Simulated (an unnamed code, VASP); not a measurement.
# One calculation of InAs, two programs

Contents of POSCAR:

```
InAs
1.0
    0.0000000000      2.6387811514      2.6387811514
    2.6387811514      0.0000000000      2.6387811514
    2.6387811514      2.6387811514      0.0000000000
In As
1 1
Direct
    0.5000000000      0.5000000000      0.5000000000
    0.0000000000      0.0000000000      0.0000000000
```

The input INCAR.step1:

```
PREC = Accurate
ENCUT = 520
ISMEAR = 0
SIGMA = 0.05
LREAL = F
LASPH = T
NELM = 100
NBANDS = 16
GGA = PE
ALGO = Normal
EDIFF = 1E-4
LWAVE = T
LCHARG = F
```

File INCAR.step2:

```
PREC = Accurate
ENCUT = 520
EDIFF = 1E-6
ISMEAR = 0
SIGMA = 0.05
LREAL = F
LASPH = T
NELM = 100
ALGO = Normal
ISIF = 2
LWAVE = F
LCHARG = T
METAGGA = R2SCAN
LMIXTAU = T
LELF = T
LVHAR = T
NBANDS = 16
ISTART = 1
```

File KPOINTS:

```
regular mesh
0
Gamma
  14 14 14
```

Input for the unnamed code:

```yaml
crystal:
  lattice:
    - [0.0, 2.6387811514, 2.6387811514]
    - [2.6387811514, 0.0, 2.6387811514]
    - [2.6387811514, 2.6387811514, 0.0]
  atoms:
    - { symbol: In, position: [0.5, 0.5, 0.5] }
    - { symbol: As, position: [0.0, 0.0, 0.0] }
basis:
  ecutwfc: 500
  ecutrho_ratio: 4
kpoints:
  mp_grid: { grid: [14, 14, 14] }
hamiltonian:
  xc: r2scan
scf:
  occupations: { method: gaussian, width: 0.05 }
output:
  forces: true
  stress: true
  eigenvalues: true
```

Alike in both runs: task single point; functional r2SCAN; k mesh 14 × 14 × 14; occupations gaussian, width 0.05 eV; no spin polarisation.

```csv
,VASP,unnamed code
version,VASP 6.6.1,unnamed code
potentials or method,"VASP PAW PBE potentials, release 64 (In_d, As)","scalar-relativistic, plane waves, PAW"
plane-wave cutoff (eV),520,500
valence electrons in the cell,18,28
```

|  | VASP | unnamed code | unnamed code less VASP |
| --- | --- | --- | --- |
| gap on the k mesh at the Fermi level (eV) | none | none | - |
| pressure (GPa) | 27.6 | 27.3 | -0.38 |

VASP's potentials were made for PBE, not for r2SCAN. A gap of «none» marks a metal or a gap that the smearing closes. VASP's potentials hold 18 valence electrons a cell and the unnamed code's 28, so a difference there can come from the potentials and not from the codes.

Cost of the runs:

|  | unnamed code | VASP |
| --- | --- | --- |
| wall time | 6.2 s | not given |
| run on | 1 thread | 1 core |
| processor | Intel Xeon Platinum 8375C (Ice Lake) | Intel Xeon 6975P-C (Granite Rapids) |
| launch command | `dft run input.yaml --threads 1 --pin off --max-ram 2560MiB --backend cpu --events-out ev --progress --plain --runs-dir out` | `mpirun -np 1 vasp_std > vasp.out` |

Each time is that of a single run on a host shared with other jobs, which can slow it. A time includes anything else that the run computed. The unnamed code was a development build. These times show the scale of the cost.
